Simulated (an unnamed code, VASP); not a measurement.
Two plane-wave programs on CuO

INCAR

```
PREC = Accurate ; ENCUT = 820
EDIFF = 1E-6 ; ISMEAR = 0
SIGMA = 0.1 ; LREAL = False
LASPH = True ; NELM = 120
ALGO = Normal ; ISIF = 2
LWAVE = False ; LCHARG = True
GGA = PS ; LELF = True
LVHAR = True ; NBANDS = 33
GGA_COMPAT = False
```

KPOINTS

```
regular mesh
0
Gamma
  8 8 4
```

Contents of POSCAR:

```
CuO
1.0
    2.3446500000     -1.7134000000      0.0000000000
    2.3446500000      1.7134000000      0.0000000000
   -0.8605500000      0.0000000000      5.0594400000
Cu O
2 2
Direct
    0.0032000000      0.4968000000      0.0000000000
    0.4968000000      0.0032000000      0.5000000000
    0.5714000000      0.4056000000      0.2537000000
    0.4056000000      0.5714000000      0.7537000000
```

Input for the unnamed code:

```yaml
crystal:
  lattice:
    - [2.34465, -1.7134, 0.0]
    - [2.34465, 1.7134, 0.0]
    - [-0.86055, 0.0, 5.05944]
  atoms:
    - { symbol: Cu, position: [0.0032, 0.4968, 0.0] }
    - { symbol: Cu, position: [0.4968, 0.0032, 0.5] }
    - { symbol: O, position: [0.5714, 0.4056, 0.2537] }
    - { symbol: O, position: [0.4056, 0.5714, 0.7537] }
basis:
  ecutwfc: 420
kpoints:
  mp_grid: { grid: [8, 8, 4] }
hamiltonian:
  xc: pbesol
scf:
  occupations: { method: gaussian, width: 0.1 }
output:
  forces: true
  stress: true
  eigenvalues: true
```

Alike in both runs: task single point; functional PBEsol; k mesh 8 × 8 × 4; occupations gaussian, width 0.1 eV; no spin polarisation.

|  | VASP | unnamed code |
| --- | --- | --- |
| version | VASP 6.6.1 | unnamed code |
| potentials or method | VASP PAW PBE potentials, release 64 (Cu_sv_GW, O) | scalar-relativistic, plane waves, PAW |
| plane-wave cutoff (eV) | 820 | 420 |
| valence electrons in the cell | 50 | 50 |

```tsv
	VASP	unnamed code	unnamed code less VASP
gap on the k mesh at the Fermi level (eV)	none	none	-
pressure (GPa)	-3.4	-2.7	+0.74
traceless stress, the component that is largest in VASP (GPa)	2.21	2.25	+0.044
rms of the force components (eV/Å)	0.430	0.426	-0.0036
```

VASP's potentials were made for PBE, not for PBEsol. Atom by atom the forces differ by 0.006 eV/Å (rms over components). A gap of «none» marks a metal or a gap that the smearing closes. The functional is the same, so the differences come from potentials, cutoffs and numerics.

Cost of the runs:

- unnamed code: 7.2 s of wall time on 1 thread of an Intel Xeon at 2.7 GHz, started by `dft run input.yaml --threads 1 --pin off --max-ram 2560MiB --backend cpu --events-out ev --progress --plain --runs-dir out`.

Each run was timed once on a shared host, so it is rough. A run may also have computed things that aren't shown. The unnamed code was a development build.
